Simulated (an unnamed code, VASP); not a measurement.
**Two plane-wave programs on SnTe**

```
Sn Te
1.0
     0.00000    3.60628    3.60628
     3.60628    0.00000    3.60628
     3.60628    3.60628    0.00000
Sn Te
1 1
Cartesian
  0.0000 0.0000 0.0000
  1.8031 1.8031 1.8031
```

Alike in both runs: task single point; functional PBE; dispersion D3(BJ); k mesh 12 × 12 × 12; occupations fermi-dirac, width 0.08 eV; no spin polarisation.

```csv
,VASP,unnamed code
version,VASP 6.6.1,unnamed code
potentials or method,"VASP PAW PBE potentials, release 64 (Sn_d, Te)","PAW with the unnamed code's default frozen-core files, scalar-relativistic"
plane-wave cutoff (eV),520,420
valence electrons in the cell,20,30
```

|  | VASP | unnamed code | unnamed code less VASP |
| --- | --- | --- | --- |
| pressure (GPa) | -1.0 | -1.0 | +0.01 |

VASP's potentials hold 20 valence electrons a cell and the unnamed code's 30, so a difference there can come from the potentials and not from the codes.

Neither program's run includes spin-orbit coupling.

Cost of the runs:

|  | VASP | unnamed code |
| --- | --- | --- |
| wall time | not given | 12 s |
| run on | 1 core | 1 thread |
| processor | Intel Xeon Platinum 8259CL (Skylake/Cascade Lake) | Intel Xeon Platinum 8488C (Sapphire Rapids) |
| launch command | `mpirun -np 1 vasp_std > vasp.out` | `dft run input.yaml --threads 1 --pin off --max-ram 2048MiB --backend cpu --events-out ev --progress --plain --runs-dir out` |

Each time is that of a single run on a shared host, so it is rough. A time includes anything else that the run computed. The unnamed code was a development build.
